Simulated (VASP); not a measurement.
# ZrOs (R-3m) in VASP: notebook, part 2 of 2

VASP 6.6.1. Earlier steps stand in the parts before.

## (4) Single point, LDA (equal xy, yz and zx shear strains of +2 %)

INCAR

```
PREC = Accurate ; ENCUT = 520
EDIFF = 1E-7 ; ISMEAR = -1
SIGMA = 0.03 ; LREAL = F
LASPH = T ; NELM = 100
ALGO = Normal ; ISIF = 2
LWAVE = F ; LCHARG = F
NBANDS = 17
```

KPOINTS

```
Automatic mesh
0
Gamma
  13 13 13
```

POSCAR

```
ZrOs
1.0
    3.2630000000      0.0326300000      0.0326300000
    0.0326300000      3.2630000000      0.0326300000
    0.0326300000      0.0326300000      3.2630000000
Zr Os
1 1
Direct
    0.5000000000      0.5000000000      0.5000000000
    0.0000000000      0.0000000000      0.0000000000
```

Potentials or basis: VASP PAW LDA potentials, release 64 (Zr_sv, Os).

The run is started by

```console
$ cat potpaw_LDA.64/Zr_sv/POTCAR potpaw_LDA.64/Os/POTCAR > POTCAR
$ mpirun -np 1 vasp_std > vasp.out
```

OUTCAR:

```text
PREC = Accurate
   ENCUT = 520
   EDIFF = 1E-7
   ISMEAR = -1
   LREAL = F
   LASPH = T
   NELM = 100
   ISIF = 2

 ion  position               nearest neighbor table
   1  0.500  0.500  0.500-   2 2.81   2 2.81   2 2.81   2 2.81   2 2.81   2 2.81   2 2.88   2 2.88

   2  0.000  0.000  0.000-   1 2.81   1 2.81   1 2.81   1 2.81   1 2.81   1 2.81   1 2.88   1 2.88

  LATTYP: Found a trigonal (rhomboedric) cell.
 ALAT       =     3.2633262837
 COS(alpha) =     0.0200959808

  Lattice vectors:

 A1 = (   3.2630000000,   0.0326300000,   0.0326300000)
 A2 = (   0.0326300000,   3.2630000000,   0.0326300000)
 A3 = (   0.0326300000,   0.0326300000,   3.2630000000)

Analysis of symmetry for initial positions (statically):
=====================================================================
 Subroutine PRICEL returns:
 Original cell was already a primitive cell.

 Routine SETGRP: Setting up the symmetry group for a
 trigonal (rhombohedral) supercell.

 Subroutine GETGRP returns: Found 12 space group operations
 (whereof 12 operations were pure point group operations)
 out of a pool of 12 trial point group operations.

The static configuration has the point symmetry D_3d.

Analysis of symmetry for dynamics (positions and initial velocities):
=====================================================================
 Subroutine PRICEL returns:
 Original cell was already a primitive cell.

 Routine SETGRP: Setting up the symmetry group for a
 trigonal (rhombohedral) supercell.

 Subroutine GETGRP returns: Found 12 space group operations
 (whereof 12 operations were pure point group operations)
 out of a pool of 12 trial point group operations.

The dynamic configuration has the point symmetry D_3d.

 Subroutine INISYM returns: Found 12 space group operations
 (whereof 12 operations are pure point group operations),
 and found     1 'primitive' translations

----------------------------------------------------------------------------------------

                                     Primitive cell

  volume of cell :      34.7314

  direct lattice vectors                    reciprocal lattice vectors
     3.263000000  0.032630000  0.032630000     0.306527140 -0.003034922 -0.003034922
     0.032630000  3.263000000  0.032630000    -0.003034922  0.306527140 -0.003034922
     0.032630000  0.032630000  3.263000000    -0.003034922 -0.003034922  0.306527140

  length of vectors
     3.263326284  3.263326284  3.263326284     0.306557188  0.306557188  0.306557188

  position of ions in fractional coordinates (direct lattice)
     0.500000000  0.500000000  0.500000000
     0.000000000  0.000000000  0.000000000

  ion indices of the primitive-cell ions
   primitive index   ion index
                 1           1
                 2           2

----------------------------------------------------------------------------------------

 KPOINTS: Automatic mesh

Automatic generation of k-mesh.
 Grid dimensions read from file:
 generate k-points for:   13   13   13

 Generating k-lattice:

  Cartesian coordinates                     Fractional coordinates (reciprocal lattice)
     0.023579011 -0.000233456 -0.000233456     0.076923077 -0.000000000  0.000000000
    -0.000233456  0.023579011 -0.000233456    -0.000000000  0.076923077  0.000000000
    -0.000233456 -0.000233456  0.023579011     0.000000000  0.000000000  0.076923077

  Length of vectors
     0.023581322  0.023581322  0.023581322

  Shift w.r.t. Gamma in fractional coordinates (k-lattice)
     0.000000000  0.000000000  0.000000000

 Subroutine IBZKPT returns following result:
 ===========================================

 Found    231 irreducible k-points:

 Following reciprocal coordinates:
            Coordinates               Weight
  0.000000  0.000000  0.000000      1.000000
  0.076923  0.000000  0.000000      6.000000
  0.153846  0.000000  0.000000      6.000000
  0.230769 -0.000000  0.000000      6.000000
  0.307692  0.000000  0.000000      6.000000
  0.384615  0.000000  0.000000      6.000000
[... 16 lines left out ...]
  0.384615  0.153846 -0.000000     12.000000
  0.461538  0.153846  0.000000     12.000000
 [... further k-points ...]
   k-points           NKPTS =    231   k-points in BZ     NKDIM =    231   number of bands    NBANDS=     17
   number of dos      NEDOS =    301   number of ions     NIONS =      2
   total plane-waves  NPLWV =  13824
   dimension x,y,z NGX =    24 NGY =   24 NGZ =   24
   dimension x,y,z NGXF=    48 NGYF=   48 NGZF=   48
   ions per type =               1   1
   NGX,Y,Z   is equivalent  to a cutoff of  12.23, 12.23, 12.23 a.u.
   NGXF,Y,Z  is equivalent  to a cutoff of  24.45, 24.45, 24.45 a.u.
 SYSTEM =  unknown system
   PREC   = accura    normal or accurate (medium, high low for compatibility)
   ISTART =      0    job   : 0-new  1-cont  2-samecut
   ICHARG =      2    charge: 1-file 2-atom 10-const
   ISPIN  =      1    spin polarized calculation?
   LNONCOLLINEAR =      F non collinear calculations
   LSORBIT =      F    spin-orbit coupling
   LASPH  =      T    aspherical Exc in radial PAW
   ENCUT  =  520.0 eV  38.22 Ry    6.18 a.u.   6.07  6.07  6.07*2*pi/ulx,y,z
   NELM   =    100;   NELMIN=  2; NELMDL= -5     # of ELM steps
   EDIFF  = 0.1E-06   stopping-criterion for ELM
   LREAL  =      F    real-space projection
   EDIFFG = 0.1E-05   stopping-criterion for IOM
   NSW    =      0    number of steps for IOM
   IBRION =     -1    ionic relax: 0-MD 1-quasi-New 2-CG
   NFREE  =      0    steps in history (QN), initial steepest desc. (CG)
   ISIF   =      2    stress and relaxation
   ISYM   =      2    0-nonsym 1-usesym 2-fastsym
   POTIM  = 0.5000    time-step for ionic-motion
   TEBEG  =    0.0;   TEEND  =   0.0 temperature during run
   PSTRESS=    0.0 pullay stress
   NELECT =      20.0000    total number of electrons
   NUPDOWN=      -1.0000    fix difference up-down
   EMIN   =  10.00;   EMAX   =-10.00  energy-range for DOS
   EFERMI =   0.00;   METHOD = LEGACY
   ISMEAR =    -1;   SIGMA  =   0.03  broadening in eV -4-tet -1-fermi 0-gaus
   EFERMI_NEDOS =   21; number of points for ismear=-14 and -15
   IALGO  =     38    algorithm
   IMIX   =      4    mixing-type and parameters
     AMIX     =   0.40;   BMIX     =  1.00
     AMIX_MAG =   1.60;   BMIX_MAG =  1.00
  volume/ion in A,a.u.               =      17.37       117.19
  Fermi-wavevector in a.u.,A,eV,Ry     =   1.362001  2.573810 25.239459  1.855048
  Thomas-Fermi vector in A             =   2.488529
   LORBIT       =      0    0 simple, 1 ext, 2 COOP (PROOUT), +10 PAW based schemes
   GGA     = CA    functional components
   LHFCALC =     F    Hartree Fock is set to
   AEXX    =    0.0000 exact exchange contribution
   IVDW    =     0    specifies the selected vdW correction
   LEPSILON=     F    determine dielectric tensor
   LRPA    =     F    only Hartree local field effects (RPA)
 non-spin polarized calculation
  energy-cutoff  :      520.00
  volume of cell :       34.73
 maximum number of plane-waves:       951
   NGX = 13   NGY = 13   NGZ = 13

 number of electron      20.0000000 magnetization

 Free energy of the ion-electron system (eV)
  ---------------------------------------------------
  ext. energy  EPLUGINS =         0.00000000
  ---------------------------------------------------
  free energy    TOTEN  =       -23.03625892 eV

  energy without entropy =      -23.03404284  energy(sigma->0) =      -23.03515088

 E-fermi :   9.7066     XC(G=0): -12.8305

 val. band max:        9.7053808328   @ k =  -0.3846   0.4615   0.0769
 cond. band min:       9.7148024976   @ k =  -0.4615   0.4615   0.0769
 fundamental gap:      0.0094216648
 Fermi energy:         9.7066021355

 k-point     1 :       0.0000    0.0000    0.0000
  band No.  band energies     occupation
      1     -38.8001      2.00000
      2     -16.8144      2.00000
      3     -16.8144      2.00000
      4     -16.7938      2.00000
      5       1.7672      2.00000
      6       4.4964      2.00000
[... 9 lines left out ...]
     16      17.6214      0.00000
     17      17.9213      0.00000
[... 441 lines left out ...]
 k-point    24 :       0.4615    0.1538    0.0000
  band No.  band energies     occupation
      1     -38.7458      2.00000
      2     -17.3030      2.00000
      3     -16.8845      2.00000
      4     -16.7751      2.00000
      5       4.8743      2.00000
      6       5.8406      2.00000
[... 9 lines left out ...]
     16      15.3199      0.00000
     17      22.5049      0.00000

 [... further k-points ...]

------------------------ aborting loop because EDIFF is reached ----------------------------------------

  FORCE on cell =-STRESS in cart. coord.  units (eV):
  Direction    XX          YY          ZZ          XY          YZ          ZX
  --------------------------------------------------------------------------------------
  -------------------------------------------------------------------------------------
  Total       -1.5054502     -1.5054502     -1.5054502     -0.3399655     -0.3399655     -0.3399655
  in kB      -69.4472745    -69.4472745    -69.4472745    -15.6828012    -15.6828012    -15.6828012
  external PRESSURE =     -69.4472745 kB  Pullay stress =       0.0000000 kB

 VOLUME and BASIS-vectors are now :
 -----------------------------------------------------------------------------
  energy-cutoff  :      520.00
  volume of cell :       34.73
      direct lattice vectors                 reciprocal lattice vectors
     3.263000000  0.032630000  0.032630000     0.306527140 -0.003034922 -0.003034922
     0.032630000  3.263000000  0.032630000    -0.003034922  0.306527140 -0.003034922
     0.032630000  0.032630000  3.263000000    -0.003034922 -0.003034922  0.306527140

 POSITION                                       TOTAL-FORCE (eV/Angst)
 -----------------------------------------------------------------------------------
      1.66413      1.66413      1.66413         0.000000     -0.000000      0.000000
      0.00000      0.00000      0.00000        -0.000000      0.000000     -0.000000
 -----------------------------------------------------------------------------------
    total drift:                                0.000000     -0.000000     -0.000000

  FREE ENERGIE OF THE ION-ELECTRON SYSTEM (eV)
  ---------------------------------------------------
  free  energy   TOTEN  =       -23.0362589225 eV

  energy  without entropy=      -23.0340428423  energy(sigma->0) =      -23.03515088
```

OSZICAR:

```text
N       E                     dE             d eps       ncg     rms          rms(c)
DAV:   1     0.145707827413E+03    0.14571E+03   -0.10600E+04  8230   0.115E+03
DAV:   2    -0.150962356189E+02   -0.16080E+03   -0.15363E+03  9023   0.346E+02
DAV:   3    -0.237964793467E+02   -0.87002E+01   -0.85951E+01 12650   0.661E+01
DAV:   4    -0.240952922996E+02   -0.29881E+00   -0.29801E+00  9499   0.844E+00
DAV:   5    -0.241016223519E+02   -0.63301E-02   -0.63289E-02 11299   0.119E+00    0.219E+01
DAV:   6    -0.232646262133E+02    0.83700E+00   -0.11399E+00  8370   0.790E+00    0.891E+00
DAV:   7    -0.230742361908E+02    0.19039E+00   -0.68430E-01  9903   0.575E+00    0.261E+00
DAV:   8    -0.230381491382E+02    0.36087E-01   -0.16699E-01 10606   0.274E+00    0.833E-01
DAV:   9    -0.230362055977E+02    0.19435E-02   -0.13096E-02  9228   0.103E+00    0.729E-02
DAV:  10    -0.230362515011E+02   -0.45903E-04   -0.24515E-04 10577   0.131E-01    0.349E-02
DAV:  11    -0.230362588081E+02   -0.73070E-05   -0.25095E-05 11473   0.339E-02    0.103E-02
DAV:  12    -0.230362589950E+02   -0.18697E-06   -0.95331E-07  9544   0.734E-03    0.444E-03
DAV:  13    -0.230362589225E+02    0.72513E-07   -0.76833E-08  5322   0.307E-03
   1 F= -.23036259E+02 E0= -.23035151E+02  d E =-.221608E-02
```

Run time: 56 s. Hardware: 1 thread of Intel Xeon 8481C, shared host; peak memory 0.25 GiB.

Results:

| Quantity | Value |
| --- | --- |
| Free energy | -23.0363 eV |
| Pressure | -6.9 GPa |
| Band gap on the k mesh | zero (bands 10 and 11 overlap by 1.05 eV) |

Levels at points of the mesh, in eV from the Fermi level:
```tsv
k point	band 7	band 8	band 9	band 10	band 11	band 12	band 13	band 14
(0.00, 0.00, 0.00)	-5.21	-1.75	-1.75	-1.38	2.09	2.09	4.85	5.32
```

Caveat: the cell differs from its parent crystal (equal xy, yz and zx shear strains of +2 %); the cell stands under tension; spin-orbit coupling is left out, which moves the levels of the heavy elements.

## (5) The runs side by side

```tsv
cell	gap on the mesh (eV)	pressure (GPa)
a = 3.263 Å, angles 90.6°, 2 atoms	none	-7.1
a = 3.263 Å, angles 89.4°, 2 atoms	none	-7.1
a = 3.263 Å, angles 88.8°, 2 atoms	none	-6.9
```

Alike in all rows: task single point; level LDA; potentials or basis VASP PAW LDA potentials, release 64 (Zr_sv, Os); no spin polarisation; k mesh 13 × 13 × 13; cutoff (eV) 520; smearing fermi-dirac 0.03 eV.

Caveats: the cell stands under tension; spin-orbit coupling is left out, which moves the levels of the heavy elements.

Absolute energies hang on the potentials; compare differences alone.

The gap in the log of VASP goes by the Fermi energy; the results here count the filled bands.